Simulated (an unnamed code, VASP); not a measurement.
**Two plane-wave programs on AgBr**

```
Ag Br
1.0
     0.00000    2.89217    2.89217
     2.89217    0.00000    2.89217
     2.89217    2.89217    0.00000
Ag Br
1 1
Direct
  0.00000 0.00000 0.00000
  0.50000 0.50000 0.50000
```

Alike in both runs: task electric field gradients; functional PBEsol; k mesh 7 × 7 × 7; occupations fermi-dirac, width 0.02 eV; no spin polarisation.

|  | VASP | unnamed code |
| --- | --- | --- |
| version | VASP 6.6.1 | unnamed code |
| potentials or method | VASP PAW PBE potentials, release 64 (Ag, Br) | PAW with the unnamed code's default frozen-core files, scalar-relativistic |
| plane-wave cutoff (eV) | 400 | 420 |
| valence electrons in the cell | 18 | 26 |

The unnamed code gave:

- pressure (GPa): -2.6

Which values does VASP return?

Pressure (GPa): -2.8.

VASP's potentials were made for PBE, not for PBEsol. VASP's potentials hold 18 valence electrons a cell and the unnamed code's 26, so a difference there can come from the potentials and not from the codes.
